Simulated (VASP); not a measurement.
# Mg3Cd2Se5 (I4/mmm) in VASP: a series of runs, part 3 of 3

VASP 6.6.1. The steps go on from the part before.

### Step 4. Single point, PBE

This run uses another cell than the first one, of 24.03 Å³/atom.

The input, INCAR:

```
SYSTEM = Mg3Cd2Se5
ALGO     = Normal         ! electronic algorithm
EDIFF    = 1E-6           ! SCF threshold, eV
ENCUT    = 520            ! plane-wave cutoff, eV
GGA      = PE             ! functional
ISIF     = 2              ! what is computed and relaxed
ISMEAR   = 0              ! smearing method
LASPH    = .TRUE.         ! aspherical terms in the spheres
LCHARG   = .FALSE.        ! write CHGCAR
LREAL    = .FALSE.        ! projectors in reciprocal space
LWAVE    = .FALSE.        ! write WAVECAR
NBANDS   = 41             ! bands
NELM     = 100            ! most SCF steps
PREC     = Accurate       ! precision mode
SIGMA    = 0.1            ! smearing width, eV
```

The input, KPOINTS:

```
k-points
0
G
  6 6 6
  0 0 0
```

The input, POSCAR:

```
Mg3Cd2Se5
1.0
   -2.0404226300      2.0404226300     14.4279668100
    2.0404226300     -2.0404226300     14.4279668100
    2.0404226300      2.0404226300    -14.4279668100
Mg Cd Se
3 2 5
Direct
    0.6000000000      0.6000000000      0.0000000000
    0.4000000000      0.4000000000      0.0000000000
    0.0000000000      0.0000000000      0.0000000000
    0.2000000000      0.2000000000      0.0000000000
    0.8000000000      0.8000000000      0.0000000000
    0.7000000000      0.7000000000      0.0000000000
    0.3000000000      0.3000000000      0.0000000000
    0.9000000000      0.9000000000      0.0000000000
    0.5000000000      0.5000000000      0.0000000000
    0.1000000000      0.1000000000      0.0000000000
```

Potentials or basis: VASP PAW PBE potentials, release 64 (Mg, Cd, Se).

Launch:

```bash
cat potpaw_PBE.64/Mg/POTCAR potpaw_PBE.64/Cd/POTCAR potpaw_PBE.64/Se/POTCAR > POTCAR
mpirun -np 1 vasp_std > vasp.out
```

OUTCAR:

```text
SYSTEM = Mg3Cd2Se5
   EDIFF = 1E-6
   ENCUT = 520
   GGA = PE
   ISIF = 2
   ISMEAR = 0
   LASPH = .TRUE.
   LREAL = .FALSE.
   NELM = 100
   PREC = Accurate

 ion  position               nearest neighbor table
   1  0.600  0.600  0.000-  10 2.89  10 2.89  10 2.89  10 2.89   9 2.89   6 2.89
   2  0.400  0.400  0.000-   8 2.89   8 2.89   8 2.89   8 2.89   9 2.89   7 2.89
   3  0.000  0.000  0.000-   9 2.89   9 2.89   9 2.89   9 2.89  10 2.89   8 2.89
   4  0.200  0.200  0.000-   6 2.89   6 2.89   6 2.89   6 2.89   7 2.89  10 2.89
   5  0.800  0.800  0.000-   7 2.89   7 2.89   7 2.89   7 2.89   6 2.89   8 2.89
   6  0.700  0.700  0.000-   4 2.89   4 2.89   4 2.89   4 2.89   5 2.89   1 2.89
   7  0.300  0.300  0.000-   5 2.89   5 2.89   5 2.89   5 2.89   4 2.89   2 2.89
   8  0.900  0.900  0.000-   2 2.89   2 2.89   2 2.89   2 2.89   5 2.89   3 2.89
   9  0.500  0.500  0.000-   3 2.89   3 2.89   3 2.89   3 2.89   2 2.89   1 2.89
  10  0.100  0.100  0.000-   1 2.89   1 2.89   1 2.89   1 2.89   4 2.89   3 2.89

  LATTYP: Found a body centered tetragonal cell.
 ALAT       =     4.0808452600
 C/A-ratio  =     7.0710678258

  Lattice vectors:

 A1 = (  -2.0404226300,   2.0404226300,  14.4279668100)
 A2 = (   2.0404226300,  -2.0404226300,  14.4279668100)
 A3 = (   2.0404226300,   2.0404226300, -14.4279668100)

Analysis of symmetry for initial positions (statically):
=====================================================================
 Subroutine PRICEL returns:
 Original cell was already a primitive cell.

 Routine SETGRP: Setting up the symmetry group for a
 body centered tetragonal supercell.

 Subroutine GETGRP returns: Found 16 space group operations
 (whereof 16 operations were pure point group operations)
 out of a pool of 16 trial point group operations.

The static configuration has the point symmetry D_4h.

Analysis of symmetry for dynamics (positions and initial velocities):
[... 152 lines left out ...]
   GGA     = PE    functional components
   LHFCALC =     F    Hartree Fock is set to
   AEXX    =    0.0000 exact exchange contribution
   IVDW    =     0    specifies the selected vdW correction
   LEPSILON=     F    determine dielectric tensor
   LRPA    =     F    only Hartree local field effects (RPA)
 non-spin polarized calculation
 Gauss-broadening in eV      SIGMA  =   0.10
  energy-cutoff  :      520.00
  volume of cell :      240.27
 maximum number of plane-waves:      6517
 NGX is ok and might be reduce to   112

 number of electron      60.0000004 magnetization

 Free energy of the ion-electron system (eV)
  ---------------------------------------------------
  ext. energy  EPLUGINS =         0.00000000
  ---------------------------------------------------
  free energy    TOTEN  =       -32.40559888 eV

  energy without entropy =      -32.40552873  energy(sigma->0) =      -32.40556381

 E-fermi :   2.3713     XC(G=0):  -9.2664

 val. band max:        2.1450866098   @ k =   0.5000  -0.0000   0.0000
 cond. band min:       2.5355838074   @ k =   0.5000   0.5000   0.5000
 fundamental gap:      0.3904971976
 Fermi energy:         2.3713480415

 k-point     1 :       0.0000    0.0000    0.0000
  band No.  band energies     occupation
      1     -10.4134      2.00000
      2     -10.0747      2.00000
      3     -10.0595      2.00000
      4      -9.6822      2.00000
      5      -9.4413      2.00000
      6      -5.7211      2.00000
[... 1045 lines left out ...]
     40       8.5522      0.00000
     41       8.8374      0.00000

 [... further k-points ...]

------------------------ aborting loop because EDIFF is reached ----------------------------------------

  FORCE on cell =-STRESS in cart. coord.  units (eV):
  Direction    XX          YY          ZZ          XY          YZ          ZX
  --------------------------------------------------------------------------------------
  -------------------------------------------------------------------------------------
  Total       -6.2471329     -6.2471329     -6.0772075      0.0000000      0.0000000      0.0000000
  in kB      -41.6568029    -41.6568029    -40.5237158      0.0000000      0.0000000      0.0000000
  external PRESSURE =     -41.2791072 kB  Pullay stress =       0.0000000 kB

 VOLUME and BASIS-vectors are now :
 -----------------------------------------------------------------------------
  energy-cutoff  :      520.00
  volume of cell :      240.27
      direct lattice vectors                 reciprocal lattice vectors
    -2.040422630  2.040422630 14.427966810     0.000000000  0.245047272  0.034654918
     2.040422630 -2.040422630 14.427966810     0.245047272  0.000000000  0.034654918
     2.040422630  2.040422630-14.427966810     0.245047272  0.245047272  0.000000000

 POSITION                                       TOTAL-FORCE (eV/Angst)
 -----------------------------------------------------------------------------------
      0.00000      0.00000     17.31356        -0.000000     -0.000000     -0.037586
      0.00000      0.00000     11.54237        -0.000000     -0.000000      0.037586
      0.00000      0.00000      0.00000        -0.000000     -0.000000     -0.000000
      0.00000      0.00000      5.77119         0.000000      0.000000     -0.016231
      0.00000      0.00000     23.08475        -0.000000     -0.000000      0.016231
      0.00000      0.00000     20.19915         0.000000      0.000000     -0.234088
      0.00000      0.00000      8.65678        -0.000000     -0.000000      0.234088
      0.00000      0.00000     25.97034         0.000000      0.000000      0.267823
      0.00000      0.00000     14.42797        -0.000000     -0.000000     -0.000000
      0.00000      0.00000      2.88559         0.000000      0.000000     -0.267823
 -----------------------------------------------------------------------------------
    total drift:                               -0.000000      0.000000      0.000000

  FREE ENERGIE OF THE ION-ELECTRON SYSTEM (eV)
  ---------------------------------------------------
  free  energy   TOTEN  =       -32.4055988819 eV

  energy  without entropy=      -32.4055287334  energy(sigma->0) =      -32.40556381
```

OSZICAR:

```text
N       E                     dE             d eps       ncg     rms          rms(c)
DAV:   1     0.338470647001E+03    0.33847E+03   -0.25657E+04  2468   0.126E+03
DAV:   2    -0.762484465564E+01   -0.34610E+03   -0.33109E+03  2926   0.265E+02
DAV:   3    -0.341535729690E+02   -0.26529E+02   -0.26327E+02  2947   0.712E+01
DAV:   4    -0.344898109857E+02   -0.33624E+00   -0.33580E+00  2968   0.813E+00
DAV:   5    -0.344928343316E+02   -0.30233E-02   -0.30225E-02  2958   0.733E-01    0.869E+00
DAV:   6    -0.326040822272E+02    0.18888E+01   -0.35190E+00  2990   0.107E+01    0.715E+00
DAV:   7    -0.324146661446E+02    0.18942E+00   -0.12148E+00  2943   0.408E+00    0.336E+00
DAV:   8    -0.324069922075E+02    0.76739E-02   -0.73128E-02  2770   0.186E+00    0.555E-01
DAV:   9    -0.324056689336E+02    0.13233E-02   -0.11839E-02  2908   0.784E-01    0.131E-01
DAV:  10    -0.324055338762E+02    0.13506E-03   -0.14162E-03  2763   0.269E-01    0.878E-02
DAV:  11    -0.324056181594E+02   -0.84283E-04   -0.33609E-04  2760   0.844E-02    0.268E-02
DAV:  12    -0.324055990623E+02    0.19097E-04   -0.89408E-05  2919   0.468E-02    0.981E-03
DAV:  13    -0.324055988819E+02    0.18038E-06   -0.68668E-06  2898   0.122E-02
   1 F= -.32405599E+02 E0= -.32405564E+02  d E =-.701485E-04
```

stdout:

```text
POSCAR found type information on POSCAR MgCdSe
 POSCAR found :  3 types and      10 ions
 scaLAPACK will be used
 LDA part: xc-table for (Slater+PW92), standard interpolation
 POSCAR, INCAR and KPOINTS ok, starting setup
 FFT: planning ... GRIDC
 FFT: planning ... GRID_SOFT
 FFT: planning ... GRID
 WAVECAR not read
 entering main loop
```

Run time: 85 min. Hardware: 1 thread of Intel Xeon Platinum 8488C (Sapphire Rapids), shared host; peak memory 2.3 GiB.

What came out:

```yaml
Free_energy: -32.4056 eV
Pressure: -4.1 GPa
Largest_force: 0.268 eV/Å
Band_gap_on_the_k_mesh: 0.39 eV (least direct gap 0.84 eV)
```

Forces on the atoms (eV/Å):
```
Mg   0.000  0.000 -0.038
Mg   0.000  0.000  0.038
Mg   0.000  0.000  0.000
Cd   0.000  0.000 -0.016
Cd   0.000  0.000  0.016
Se   0.000  0.000 -0.234
Se   0.000  0.000  0.234
Se   0.000  0.000  0.268
Se   0.000  0.000  0.000
Se   0.000  0.000 -0.268
```

Caveat: the cell stands under tension; semilocal functionals underestimate gaps, and a narrow one can read as zero. A k mesh can miss the band edges.

### Step 5. The runs side by side

| cell | k mesh | gap on the mesh (eV) | pressure (GPa) | largest force (eV/Å) |
| --- | --- | --- | --- | --- |
| a = 3.965, b = 3.965, c = 14.324 Å, angles 98.0, 98.0, 90.0°, 10 atoms, atomic positions A | 4 × 4 × 4 | 0.31 | 0.2 | 0.02 |
| a = 14.318 Å, angles 164.1, 164.1, 22.6°, 10 atoms, atomic positions B | 6 × 6 × 6 | 0.34 | 0.1 | 0.04 |
| a = 14.714 Å, angles 164.1, 164.1, 22.6°, 10 atoms, atomic positions C | 6 × 6 × 6 | 0.39 | -4.1 | 0.27 |

Alike in all rows: task single point; level PBE; potentials or basis VASP PAW PBE potentials, release 64 (Mg, Cd, Se); no spin polarisation; cutoff (eV) 520; smearing gaussian 0.1 eV.

Caveats: semilocal functionals underestimate gaps, and a narrow one can read as zero; the cell stands under tension (at least some runs).

Absolute energies hang on the potentials; compare differences alone.
